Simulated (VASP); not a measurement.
Set up this calculation in VASP 6.6.1, as the native input.

- Task: single point
- Functional: PBE
- Potentials or basis: VASP PAW PBE potentials, release 64 (In_d, Se)
- Cutoff: 520 eV
- k mesh: 10 × 10 × 10
- Occupations: gaussian, width 0.1 eV
- Spin: no spin polarisation
- Dipole correction: no
- Further INCAR settings: ALGO = Normal; EDIFF = 1e-07; NBANDS = 41

The structure of In2Se lies in POSCAR:

```
In2Se
1.0
   -2.9359498909      2.9359498909      4.5916409048
    2.9359498909     -2.9359498909      4.5916409048
    2.9359498909      2.9359498909     -4.5916409048
In Se
4 2
Direct
    0.3178656898      0.3178656898      0.0000000000
    0.0678656898      0.5678656898      0.5000000000
    0.4321343102      0.9321343102      0.5000000000
    0.6821343102      0.6821343102      0.0000000000
    0.0000000000      0.0000000000      0.0000000000
    0.7500000000      0.2500000000      0.5000000000
```

These files were run (other wordings do the same):

INCAR

```
SYSTEM = In2Se
ALGO = Normal ; EDIFF = 1E-7
ENCUT = 520 ; GGA = PE
ISIF = 2 ; ISMEAR = 0
LASPH = .True. ; LCHARG = .False.
LREAL = .False. ; LWAVE = .False.
NBANDS = 41 ; NELM = 100
PREC = Accurate ; SIGMA = 0.1
```

KPOINTS

```
k-points
0
Gamma
  10 10 10
  0 0 0
```

Potentials or basis: VASP PAW PBE potentials, release 64 (In_d, Se).

Run with:

```bash
$ cat potpaw_PBE.64/In_d/POTCAR potpaw_PBE.64/Se/POTCAR > POTCAR
$ mpirun -np 1 vasp_std > vasp.out
```

Results of the run:

The pressure is 0.0 GPa, the largest force is 0.007 eV/Å and the band gap on the k mesh is zero (bands 32 and 33 overlap by 0.76 eV).

Caveat: spin-orbit coupling is left out, which moves the levels of the heavy elements.

Wall time 14 min on 1 thread of AMD EPYC 7R43 64-Core Processor (Zen 3), on a shared host, peak memory 0.62 GiB.
